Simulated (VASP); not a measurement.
The system is GaP, a slab with vacuum.

```xyz
2
Lattice="3.8690 0.0000 0.0000 -1.9345 3.3507 0.0000 0.0000 0.0000 24.6000" Properties=species:S:1:pos:R:3 pbc="T T T"
Ga    0.0000    2.2338    8.0639
P     1.9345    1.1169    8.3361
```

Base run:

| Quantity | Value |
| --- | --- |
| Program | VASP 6.6.1 |
| Functional | r2SCANh |
| Potentials or basis | VASP PAW PBE potentials, release 64 (Ga_d, P) |
| Cutoff | 440 eV |
| k mesh | 6 × 6 × 1 |
| Occupations | gaussian, width 0.01 eV |
| Spin | no spin polarisation |

Its results: band gap on the k mesh 2.75 eV (least direct gap 3.09 eV); largest force 0.026 eV/Å.

Problem. The run is repeated on the same cell with these changes: functional from r2SCANh to PBE0; cutoff from 440 eV to 400 eV; share of exact exchange from 0.1 to 0.25. What comes out?

Solution. Band gap on the k mesh 3.38 eV (least direct gap 3.77 eV); largest force 0.008 eV/Å.

Caveats: the PAW data sets were made with another functional, which shifts forces and pressure a little.

A k mesh can miss the band edges.

Wall-clock times with 2 atoms in the input: PBE0 single point, 14 min; r2SCANh single point, 35 min. They ran on one MPI rank of virtual AMD Turin. Launch command: `mpirun -np 1 vasp_std > vasp.out`. This isn't a like-for-like benchmark. The hosts were shared, so the times are rough.
